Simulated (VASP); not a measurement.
## C: single point with PBE+D3(BJ)

C:

```
C
1.0
     1.25093    0.72222    6.72662
    -1.25093    0.72222    6.72662
     0.00000   -1.44444    6.72662
C
4
Cartesian
  0.0000 0.0000 1.6376
  0.0000 0.0000 18.5422
  0.0000 0.0000 5.0886
  0.0000 0.0000 15.0913
```

This cell differs from its parent crystal: strain +0.015 along x and y, -0.030 along z.

* Program: VASP 6.6.1
* Task: single point
* Functional: PBE
* Dispersion: D3(BJ)
* Potentials or basis: VASP PAW PBE potentials, release 64 (C)
* Cutoff: 520 eV
* k mesh: 18 × 18 × 18
* Occupations: gaussian, width 0.03 eV
* Spin: no spin polarisation
* Dipole correction: no
* Further INCAR settings: ALGO = Normal; EDIFF = 1e-07; NBANDS = 16

```json
{
 "Pressure": "-11.4 GPa",
 "Largest force": "0.005 eV/Å",
 "Dispersion energy per atom": "-0.155 eV"
}
```

Forces on the atoms (eV/Å):
```
C    0.000  0.000 -0.005
C    0.000  0.000  0.005
C    0.000  0.000 -0.003
C    0.000  0.000  0.003
```

Stress tensor (GPa, compression positive):
```
-17.64   0.00   0.00
  0.00 -17.64   0.00
  0.00   0.00   1.22
```

It took 66 min on 1 thread of Intel Xeon 8259CL, with other jobs on the host, peak memory 0.54 GiB.

Caveat: the cell differs from its parent crystal (strain +0.015 along x and y, -0.030 along z); the stress differs along the axes, from -18 to 1 GPa.
